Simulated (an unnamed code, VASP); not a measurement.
# Two plane-wave programs on Ga

Contents of POSCAR:

```
Ga
1.0
    1.4101245334     -4.1054710295      0.0000000000
    1.4101245334      4.1054710295      0.0000000000
   -0.1197509717      0.0000000000      3.3952387564
Ga
2
Direct
    0.1310000000      0.8690000000      0.7500000000
    0.8690000000      0.1310000000      0.2500000000
```

The input INCAR.step1:

```
SYSTEM = Ga
PREC = Accurate
ENCUT = 520
ISMEAR = -1
SIGMA = 0.05
LREAL = .False.
LASPH = .True.
NELM = 80
NBANDS = 20
GGA = PE
ALGO = Normal
EDIFF = 1E-4
LWAVE = .True.
LCHARG = .False.
```

INCAR.step2

```
SYSTEM = Ga
PREC = Accurate
ENCUT = 520
EDIFF = 1E-6
ISMEAR = -1
SIGMA = 0.05
LREAL = .False.
LASPH = .True.
NELM = 80
ALGO = Normal
ISIF = 2
LWAVE = .False.
LCHARG = .True.
METAGGA = R2SCAN
LMIXTAU = .True.
LELF = .True.
LVHAR = .True.
NBANDS = 20
ISTART = 1
```

The input KPOINTS:

```
regular mesh
0
Gamma
  10 10 8
  0 0 0
```

File input.yaml:

```yaml
crystal:
  lattice:
    - [1.4101245334, -4.1054710295, 0.0]
    - [1.4101245334, 4.1054710295, 0.0]
    - [-0.1197509717, 0.0, 3.3952387564]
  atoms:
    - { symbol: Ga, position: [0.131, 0.869, 0.75] }
    - { symbol: Ga, position: [0.869, 0.131, 0.25] }
hamiltonian:
  xc: r2scan
  pseudopotentials: { kind: paw }
kpoints:
  mp_grid: { grid: [10, 10, 8] }
scf:
  occupations: { method: fermi_dirac, width: 0.05 }
output:
  forces: true
  stress: true
  eigenvalues: true
```

Alike in both runs: task single point; functional r2SCAN; k mesh 10 × 10 × 8; occupations fermi-dirac, width 0.05 eV; no spin polarisation.

|  | VASP | unnamed code |
| --- | --- | --- |
| version | VASP 6.6.1 | unnamed code |
| potentials or method | VASP PAW PBE potentials, release 64 (Ga_d) | unnamed-code PAW |
| plane-wave cutoff (eV) | 520 | 500 |
| valence electrons in the cell | 26 | 26 |

The unnamed code gave:

```
gap on the k mesh at the Fermi level (eV)                     : none
pressure (GPa)                                                : -4.2
traceless stress, the component that is largest in VASP (GPa) : 0.48
rms of the force components (eV/Å)                            : 0.112
```

Task: What did VASP give for the same quantities?

Result: gap on the k mesh at the Fermi level (eV): none; pressure (GPa): -4.2; traceless stress, the component that is largest in VASP (GPa): 0.48; rms of the force components (eV/Å): 0.111.

VASP's potentials were made for PBE, not for r2SCAN. Atom by atom the forces differ by 0.001 eV/Å (rms over components). A gap of «none» marks a metal or a gap that the smearing closes.

Run times:

- unnamed code: 16 s of wall time on 1 thread of an Intel Xeon at 2.3 GHz, started by `dft run input.yaml --threads 1 --pin off --max-ram 3584MiB --backend cpu --events-out ev --progress --plain --runs-dir out`.

Each run was timed once on a shared host, so it is rough. A time includes anything else that the run computed. The unnamed code was a development build. These times show the scale of the cost.
